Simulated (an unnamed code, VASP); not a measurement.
## TePt in VASP and in the unnamed code

```
CELL_PARAMETERS angstrom
1.96748 1.13592 6.56192
-1.96748 1.13592 6.56192
0.00000 -2.27185 6.56192
ATOMIC_POSITIONS crystal
Te 0.59894 0.59894 0.59894
Te 0.40106 0.40106 0.40106
Pt 0.86992 0.86992 0.86992
Pt 0.13008 0.13008 0.13008
```

Alike in both runs: task single point; functional LDA; k mesh 12 × 12 × 12; occupations gaussian, width 0.15 eV; no spin polarisation.

|  | VASP | unnamed code |
| --- | --- | --- |
| version | VASP 6.6.1 | unnamed code |
| potentials or method | VASP PAW LDA potentials, release 64 (Te, Pt) | scalar-relativistic, plane waves, PAW |
| plane-wave cutoff (eV) | 520 | 420 |
| valence electrons in the cell | 32 | 68 |

VASP gave:

```
gap on the k mesh at the Fermi level (eV)                     : none
pressure (GPa)                                                : 0.3
traceless stress, the component that is largest in VASP (GPa) : -0.07
rms of the force components (eV/Å)                            : 0.018
```

Which values does the unnamed code return?

gap on the k mesh at the Fermi level (eV): none; pressure (GPa): 0.0; traceless stress, the component that is largest in VASP (GPa): 0.02; rms of the force components (eV/Å): 0.004.

The unnamed code warns that its potentials were made for another functional, while VASP's fit it. LDA's correlation is that of Perdew and Zunger in VASP and of Perdew and Wang (1992) in the unnamed code. Atom by atom the forces differ by 0.014 eV/Å (rms over components). A gap of «none» marks a metal or a gap that the smearing closes. VASP's potentials hold 32 valence electrons a cell and the unnamed code's 68, so a difference there can come from the potentials and not from the codes.

Neither program's run includes spin-orbit coupling.

Cost of the runs:

- unnamed code: 49 s of wall time on 2 threads of an Arm Neoverse N1, started by `dft run input.yaml --threads 2 --pin off --max-ram 4096MiB --backend cpu --events-out ev --progress --plain --runs-dir out`.

Each time is that of a single run on a host shared with other jobs, which can slow it. A run may also have computed things that aren't shown. The unnamed code was a development build.
